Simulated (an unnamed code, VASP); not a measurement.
# One calculation of SrTi, two programs

INCAR

```
SYSTEM = SrTi
ALGO     = Normal         ! electronic algorithm
EDIFF    = 1E-7           ! SCF threshold, eV
EDIFFG   = -0.04          ! ionic threshold
ENCUT    = 600            ! plane-wave cutoff, eV
GGA      = PE             ! functional
IBRION   = 2              ! ionic algorithm
ISIF     = 3              ! what is computed and relaxed
ISMEAR   = 0              ! smearing method
LASPH    = .True.         ! aspherical terms in the spheres
LCHARG   = .False.        ! write CHGCAR
LREAL    = .False.        ! projectors in reciprocal space
LWAVE    = .False.        ! write WAVECAR
NELM     = 80             ! most SCF steps
NSW      = 90             ! ionic steps
PREC     = Accurate       ! precision mode
SIGMA    = 0.1            ! smearing width, eV
```

File KPOINTS:

```
k-points
0
Gamma
  6 6 4
  0 0 0
```

File POSCAR:

```
SrTi
1.0
    3.3508225211      0.0000000000      0.0000000000
    0.0000000000      3.3508225211      0.0000000000
    0.0000000000      0.0000000000      4.3919709473
Sr Ti
1 1
Direct
    0.5000000000      0.5000000000      0.5000000000
    0.0000000000      0.0000000000      0.0000000000
```

Input for the unnamed code:

```yaml
crystal:
  lattice:
    - [3.3508225211, 0.0, 0.0]
    - [0.0, 3.3508225211, 0.0]
    - [0.0, 0.0, 4.3919709473]
  atoms:
    - { symbol: Sr, position: [0.5, 0.5, 0.5] }
    - { symbol: Ti, position: [0.0, 0.0, 0.0] }
basis:
  ecutwfc: 420
kpoints:
  mp_grid: { grid: [6, 6, 4] }
hamiltonian:
  xc: pbe
scf:
  occupations: { method: gaussian, width: 0.1 }
  lower_state_search: "off"
output:
  forces: true
  stress: true
  eigenvalues: true
relax:
  adjacent_minimum: "off"
  f_tol: 0.04
  max_steps: 70
  cell: { stress_tol: 0.4 }
```

Alike in both runs: task relaxation of cell and atoms; functional PBE; k mesh 6 × 6 × 4; occupations gaussian, width 0.1 eV; no spin polarisation.

|  | VASP | unnamed code |
| --- | --- | --- |
| version | VASP 6.6.1 | unnamed code |
| potentials or method | VASP PAW PBE potentials, release 64 (Sr_sv, Ti_sv), cutoff 600 eV | scalar-relativistic, plane waves, PAW |
| valence electrons in the cell | 22 | 22 |

```csv
,VASP,unnamed code,unnamed code less VASP
"gap on the k mesh at the Fermi level, each at its own relaxed structure (eV)",none,none,-
relaxed volume (Å³/atom),29.49,29.26,-0.231
relaxed cell length with the largest relative difference (Å),3.395,3.381,-0.0132
```

A gap of «none» marks a metal or a gap that the smearing closes.

Noted on VASP's run: the volume moved by over 15 %.

Run times:

|  | unnamed code | VASP |
| --- | --- | --- |
| wall time | 15 s | not given |
| run on | 1 thread | 1 core |
| processor | Arm Neoverse V1 | Intel Xeon 6975P-C (Granite Rapids) |
| launch command | `dft run input.yaml --threads 1 --pin off --max-ram 2560MiB --backend cpu --events-out ev --progress --plain --runs-dir out` | `mpirun -np 1 vasp_std > vasp.out` |

Each time is that of a single run on a shared host, so it is rough. The unnamed code's time covers its whole relaxation, of 9 steps. The unnamed code was a development build. These times show the scale of the cost.
